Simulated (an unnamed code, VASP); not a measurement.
SiC: VASP beside the unnamed code

```
Si C
1.0
     3.05286    0.00000    0.00000
    -1.52643    2.64385    0.00000
     0.00000    0.00000    4.62478
Si C
2 2
Cartesian
  0.0000 1.7626 -0.0110
  1.5264 0.8813 2.3014
  0.0000 1.7626 1.7915
  1.5264 0.8813 4.1039
```

Alike in both runs: functional LDA; k mesh 12 × 12 × 6; occupations gaussian, width 0.05 eV; no spin polarisation.

The unnamed code relaxed the structure, and its values are those at the end. VASP's run is a single point on that final structure, the one shown.

|  | VASP | unnamed code |
| --- | --- | --- |
| version | VASP 6.6.1 | unnamed code |
| potentials or method | VASP PAW LDA potentials, release 64 (Si, C), cutoff 520 eV | scalar-relativistic, plane waves, PAW |
| valence electrons in the cell | 16 | 16 |

The unnamed code gave:

```
gap on the k mesh at the Fermi level (eV) : 1.60
least direct gap on the mesh (eV)         : 3.40
pressure (GPa)                            : 22.0
```

**Question.** Which values does VASP return?

**Answer.** gap on the k mesh at the Fermi level (eV): 1.59; least direct gap on the mesh (eV): 3.38; pressure (GPa): 22.4.

LDA's correlation is that of Perdew and Zunger in VASP and of Perdew and Wang (1992) in the unnamed code. The unnamed code's warnings: stress scf threshold loose.

Run times:

- unnamed code: 37 s of wall time on 1 thread of an Arm Neoverse N1, started by `dft run input.yaml --threads 1 --pin off --max-ram 2048MiB --backend cpu --events-out ev --progress --plain --runs-dir out`.

Each run was timed once on a host shared with other jobs, which can slow it. The unnamed code's time covers its whole relaxation, of 5 steps. The unnamed code was a development build.
